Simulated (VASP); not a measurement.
# Co (Fd-3m) in VASP: a series of runs

Co is run at these levels: PBE; tasks: single point.

Program: VASP 6.6.1. These are calculated values, not measurements. Logs are shortened: lines on timing, memory, paths and dates and some standing lists are left out, and cuts for length are marked.

## 1. The cell of the first run

It takes space group Fd-3m (No. 227, cubic). The conventional cell has a = 4.925 Å, b = 4.925 Å, c = 4.925 Å, α = 90.00°, β = 90.00°, γ = 90.00°. Within 2.8 Å of Co (site symmetry -43m) lie 4 Co at 2.13 Å.

## 2. Single point, PBE

The input, INCAR:

```
SYSTEM = Co
PREC     = Accurate       ! precision mode
ENCUT    = 520            ! plane-wave cutoff, eV
EDIFF    = 1E-6           ! SCF threshold, eV
ISMEAR   = -1             ! smearing method
SIGMA    = 0.1            ! smearing width, eV
LREAL    = .FALSE.        ! projectors in reciprocal space
LASPH    = .TRUE.         ! aspherical terms in the spheres
NELM     = 80             ! most SCF steps
ALGO     = Normal         ! electronic algorithm
ISIF     = 2              ! what is computed and relaxed
LWAVE    = .FALSE.        ! write WAVECAR
LCHARG   = .TRUE.         ! write CHGCAR
GGA      = PE             ! functional
LELF     = .TRUE.         ! ELF
LVHAR    = .TRUE.       
NBANDS   = 16             ! bands
```

The input, KPOINTS:

```
regular mesh
0
G
  18 18 18
  0 0 0
```

The input, POSCAR:

```
Co
1.0
    0.0000000000      2.4626286587      2.4626286587
    2.4626286587      0.0000000000      2.4626286587
    2.4626286587      2.4626286587      0.0000000000
Co
2
Direct
    0.1250000000      0.1250000000      0.1250000000
    0.8750000000      0.8750000000      0.8750000000
```

Potentials or basis: VASP PAW PBE potentials, release 64 (Co).

Run with:

```bash
> cat potpaw_PBE.64/Co/POTCAR > POTCAR
> mpirun -np 1 vasp_std > vasp.out
```

OUTCAR:

```text
SYSTEM = Co
   PREC = Accurate
   ENCUT = 520
   EDIFF = 1E-6
   ISMEAR = -1
   LREAL = .FALSE.
   LASPH = .TRUE.
   NELM = 80
   ISIF = 2
   GGA = PE

 ion  position               nearest neighbor table
   1  0.125  0.125  0.125-   2 2.13   2 2.13   2 2.13   2 2.13
   2  0.875  0.875  0.875-   1 2.13   1 2.13   1 2.13   1 2.13

  LATTYP: Found a face centered cubic cell.
 ALAT       =     4.9252573174

  Lattice vectors:

 A1 = (   0.0000000000,   2.4626286587,   2.4626286587)
 A2 = (   2.4626286587,   0.0000000000,   2.4626286587)
 A3 = (   2.4626286587,   2.4626286587,   0.0000000000)

Analysis of symmetry for initial positions (statically):
=====================================================================
 Subroutine PRICEL returns:
 Original cell was already a primitive cell.

 Routine SETGRP: Setting up the symmetry group for a
 face centered cubic supercell.

 Subroutine GETGRP returns: Found 48 space group operations
 (whereof 12 operations were pure point group operations)
 out of a pool of 48 trial point group operations.

The static configuration has the point symmetry D_3d.
 The point group associated with its full space group is O_h .

Analysis of symmetry for dynamics (positions and initial velocities):
=====================================================================
 Subroutine PRICEL returns:
 Original cell was already a primitive cell.

 Routine SETGRP: Setting up the symmetry group for a
 face centered cubic supercell.

 Subroutine GETGRP returns: Found 48 space group operations
 (whereof 12 operations were pure point group operations)
 out of a pool of 48 trial point group operations.

The dynamic configuration has the point symmetry D_3d.
 The point group associated with its full space group is O_h .

 Subroutine INISYM returns: Found 48 space group operations
 (whereof 12 operations are pure point group operations),
 and found     1 'primitive' translations

----------------------------------------------------------------------------------------

                                     Primitive cell

  volume of cell :      29.8694

  direct lattice vectors                    reciprocal lattice vectors
     0.000000000  2.462628659  2.462628659    -0.203035077  0.203035077  0.203035077
     2.462628659  0.000000000  2.462628659     0.203035077 -0.203035077  0.203035077
[... 78 lines left out ...]
   ICHARG =      2    charge: 1-file 2-atom 10-const
   ISPIN  =      1    spin polarized calculation?
   LNONCOLLINEAR =      F non collinear calculations
   LSORBIT =      F    spin-orbit coupling
   LASPH  =      T    aspherical Exc in radial PAW
   ENCUT  =  520.0 eV  38.22 Ry    6.18 a.u.   6.48  6.48  6.48*2*pi/ulx,y,z
   NELM   =     80;   NELMIN=  2; NELMDL= -5     # of ELM steps
   EDIFF  = 0.1E-05   stopping-criterion for ELM
   LREAL  =      F    real-space projection
   EDIFFG = 0.1E-04   stopping-criterion for IOM
   NSW    =      0    number of steps for IOM
   IBRION =     -1    ionic relax: 0-MD 1-quasi-New 2-CG
   NFREE  =      0    steps in history (QN), initial steepest desc. (CG)
   ISIF   =      2    stress and relaxation
   ISYM   =      2    0-nonsym 1-usesym 2-fastsym
   POTIM  = 0.5000    time-step for ionic-motion
   TEBEG  =    0.0;   TEEND  =   0.0 temperature during run
   PSTRESS=    0.0 pullay stress
   NELECT =      18.0000    total number of electrons
   NUPDOWN=      -1.0000    fix difference up-down
   EMIN   =  10.00;   EMAX   =-10.00  energy-range for DOS
   EFERMI =   0.00;   METHOD = LEGACY
   ISMEAR =    -1;   SIGMA  =   0.10  broadening in eV -4-tet -1-fermi 0-gaus
   EFERMI_NEDOS =   21; number of points for ismear=-14 and -15
   IALGO  =     38    algorithm
   IMIX   =      4    mixing-type and parameters
     AMIX     =   0.40;   BMIX     =  1.00
     AMIX_MAG =   1.60;   BMIX_MAG =  1.00
  volume/ion in A,a.u.               =      14.93       100.78
  Fermi-wavevector in a.u.,A,eV,Ry     =   1.382792  2.613097 26.015872  1.912113
  Thomas-Fermi vector in A             =   2.507450
   LORBIT       =      0    0 simple, 1 ext, 2 COOP (PROOUT), +10 PAW based schemes
   GGA     = PE    functional components
   LHFCALC =     F    Hartree Fock is set to
   AEXX    =    0.0000 exact exchange contribution
   IVDW    =     0    specifies the selected vdW correction
   LEPSILON=     F    determine dielectric tensor
   LRPA    =     F    only Hartree local field effects (RPA)
 non-spin polarized calculation
  energy-cutoff  :      520.00
  volume of cell :       29.87
 maximum number of plane-waves:       825
 NGX is ok and might be reduce to    28
   NGX = 13   NGY = 13   NGZ = 13

 number of electron      17.9999993 magnetization

 Free energy of the ion-electron system (eV)
  ---------------------------------------------------
  ext. energy  EPLUGINS =         0.00000000
  ---------------------------------------------------
  free energy    TOTEN  =       -11.46377966 eV

  energy without entropy =      -11.31947035  energy(sigma->0) =      -11.39162501

 E-fermi :   6.2761     XC(G=0): -11.3284

 val. band max:        6.2755979978   @ k =  -0.3333   0.1667   0.0556
 cond. band min:       6.2775262400   @ k =   0.3889   0.1111   0.0000
 fundamental gap:      0.0019282421
 Fermi energy:         6.2760640297

 k-point     1 :       0.0000    0.0000    0.0000
  band No.  band energies     occupation
      1      -0.5736      2.00000
      2       3.2906      2.00000
      3       3.2906      2.00000
      4       3.4455      2.00000
      5       3.4455      2.00000
      6       3.4455      2.00000
[... 433 lines left out ...]
      3       3.1994      2.00000
      4       3.5216      2.00000
      5       3.7206      2.00000
      6       3.8793      2.00000
[... 8 lines left out ...]
     15      19.6453      0.00000
     16      20.7254      0.00000

 [... further k-points ...]
[... 5 lines left out ...]
  --------------------------------------------------------------------------------------
  -------------------------------------------------------------------------------------
  Total       -0.1807239     -0.1807239     -0.1807239     -0.0000000     -0.0000000      0.0000000
  in kB       -9.6939175     -9.6939175     -9.6939175     -0.0000000     -0.0000000      0.0000000
  external PRESSURE =      -9.6939175 kB  Pullay stress =       0.0000000 kB

 VOLUME and BASIS-vectors are now :
 -----------------------------------------------------------------------------
  energy-cutoff  :      520.00
  volume of cell :       29.87
      direct lattice vectors                 reciprocal lattice vectors
     0.000000000  2.462628659  2.462628659    -0.203035077  0.203035077  0.203035077
     2.462628659  0.000000000  2.462628659     0.203035077 -0.203035077  0.203035077
     2.462628659  2.462628659  0.000000000     0.203035077  0.203035077 -0.203035077

 POSITION                                       TOTAL-FORCE (eV/Angst)
 -----------------------------------------------------------------------------------
      0.61566      0.61566      0.61566         0.000000      0.000000      0.000000
      4.30960      4.30960      4.30960        -0.000000     -0.000000     -0.000000
 -----------------------------------------------------------------------------------
    total drift:                                0.000000      0.000000     -0.000000

  FREE ENERGIE OF THE ION-ELECTRON SYSTEM (eV)
  ---------------------------------------------------
  free  energy   TOTEN  =       -11.4637796614 eV

  energy  without entropy=      -11.3194703537  energy(sigma->0) =      -11.39162501
```

stdout:

```text
POSCAR found type information on POSCAR Co
 POSCAR found :  1 types and       2 ions
 scaLAPACK will be used
 LDA part: xc-table for (Slater+PW92), standard interpolation
 POSCAR, INCAR and KPOINTS ok, starting setup
 FFT: planning ... GRIDC
 FFT: planning ... GRID_SOFT
 FFT: planning ... GRID
 WAVECAR not read
 entering main loop
```

Wall time 81 s (1 thread of Intel Xeon 6975P-C, shared host); peak memory 0.21 GiB.

What came out:

```yaml
Free_energy: -11.4638 eV
Pressure: -1.0 GPa
Band_gap_on_the_k_mesh: zero (band 9 reaches 6.74 eV, above the bottom of band 10 at 5.97 eV)
```

Caveat: the run has no spin polarisation.

(Part 1 of 2 ends here.)
